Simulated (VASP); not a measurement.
A run of VASP 6.6.1:

Contents of POSCAR:

```
N
1.0
    3.9609755119      0.0000000000      0.0000000000
    0.0000000000      3.9609755119      0.0000000000
    0.0000000000      0.0000000000      5.1331776349
N
4
Direct
    0.9024068522      0.9024068522      0.0000000000
    0.5975931478      0.4024068522      0.5000000000
    0.0975931478      0.0975931478      0.0000000000
    0.4024068522      0.5975931478      0.5000000000
```

Contents of INCAR.step1:

```
SYSTEM = N
ALGO     = Normal         ! electronic algorithm
EDIFF    = 1E-5           ! SCF threshold, eV
ENCUT    = 520            ! plane-wave cutoff, eV
GGA      = PE             ! functional
ISIF     = 2              ! what is computed and relaxed
ISMEAR   = 0              ! smearing method
LASPH    = .True.         ! aspherical terms in the spheres
LCHARG   = .False.        ! write CHGCAR
LREAL    = .False.        ! projectors in reciprocal space
LWAVE    = .True.         ! write WAVECAR
NBANDS   = 18             ! bands
NELM     = 80             ! most SCF steps
PREC     = Accurate       ! precision mode
SIGMA    = 0.01           ! smearing width, eV
```

INCAR.step2

```
SYSTEM = N
ALGO     = Normal         ! electronic algorithm
EDIFF    = 1E-6           ! SCF threshold, eV
ENCUT    = 520            ! plane-wave cutoff, eV
GGA      = PE             ! functional
HFSCREEN = 0.2079         ! screening, 1/A
ISIF     = 2              ! what is computed and relaxed
ISMEAR   = 0              ! smearing method
ISTART   = 1            
LASPH    = .True.         ! aspherical terms in the spheres
LCHARG   = .False.        ! write CHGCAR
LHFCALC  = .True.         ! exact exchange
LREAL    = .False.        ! projectors in reciprocal space
LWAVE    = .False.        ! write WAVECAR
NBANDS   = 18             ! bands
NELM     = 80             ! most SCF steps
PREC     = Accurate       ! precision mode
PRECFOCK = Normal       
SIGMA    = 0.01           ! smearing width, eV
```

Contents of KPOINTS:

```
k-points
0
Gamma
  4 4 2
  0 0 0
```

Potentials or basis: VASP PAW PBE potentials, release 64 (N).

Run with:

```sh
$ cat potpaw_PBE.64/N/POTCAR > POTCAR
$ cp INCAR.step1 INCAR
$ mpirun -np 1 vasp_std > vasp.out
$ cp INCAR.step2 INCAR
$ mpirun -np 1 vasp_std > vasp.out
```

Hardware: 1 thread of AMD EPYC 7R13 Processor (Zen 3), on a shared host.

Problem. How long does it take, and how much memory?

Solution. Wall time 6.8 min on 1 thread of AMD EPYC 7R13 Processor (Zen 3), on a shared host, peak memory 0.25 GiB. Counts: k points 12.
